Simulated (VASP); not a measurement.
Write the native input for VASP 6.6.1 that does the following.

- Task: single point
- Functional: PBE
- Potentials or basis: VASP PAW PBE potentials, release 64 (Ba_sv, Ta_sv_GW, S)
- Cutoff: 500 eV
- k mesh: 6 × 6 × 2
- Occupations: gaussian, width 0.1 eV
- Spin: collinear spin
- Starting moments: [0.0, 0.0, 1.0, 0.0, 0.0, 0.0, 0.0] μB
- Dipole correction: no
- Further INCAR settings: ALGO = Normal; EDIFF = 1e-06; NBANDS = 42

The structure of Ba2TaS4 lies in POSCAR:

```
Ba2TaS4
1.0
    5.2984484700      0.0000000000      0.0000000000
   -2.6492242300      4.5885909700      0.0000000000
    0.0000000000      0.0000000000      8.7619060400
Ba Ta S
2 1 4
Direct
    0.0000000000      0.0000000000      0.7790749100
    0.0000000000      0.0000000000      0.2209250900
    0.0000000000      0.0000000000      0.5000000000
    0.5000000000      0.0000000000      0.5000000000
    0.0000000000      0.5000000000      0.5000000000
    0.5000000000      0.5000000000      0.5000000000
    0.0000000000      0.0000000000      0.0000000000
```

The cell was generated, and may not be a known phase.

The input as run:

INCAR

```
PREC = Accurate
ENCUT = 500
EDIFF = 1E-6
ISMEAR = 0
SIGMA = 0.1
LREAL = False
LASPH = True
NELM = 200
ALGO = Normal
ISIF = 2
LWAVE = False
LCHARG = False
ISPIN = 2
MAGMOM = 0 0 1 0 0 0 0
LORBIT = 11
LMAXMIX = 4
GGA = PE
NBANDS = 42
GGA_COMPAT = False
```

KPOINTS

```
regular mesh
0
Gamma
  6 6 2
```

Potentials or basis: VASP PAW PBE potentials, release 64 (Ba_sv, Ta_sv_GW, S).

Run with:

```bash
$ cat potpaw_PBE.64/Ba_sv/POTCAR potpaw_PBE.64/Ta_sv_GW/POTCAR potpaw_PBE.64/S/POTCAR > POTCAR
$ mpirun -np 1 vasp_std > vasp.out
```

It gave:

- Pressure: 31.6 GPa
- Largest force: 20.671 eV/Å
- Net moment: 0.00 μB per cell
- Valence electrons inside the program's atomic spheres: Ba 9.27; Ta 11.90; S 3.63, 4.30 (each value once)

Caveat: the stress differs along the axes, from -0 to 95 GPa; forces of over 1 eV/Å act on the atoms, so gaps and moduli don't describe the material at rest.

Run time: 4 min on 1 thread of Intel(R) Xeon(R) Platinum 8488C (Sapphire Rapids), with other jobs on the host, peak memory 0.49 GiB.
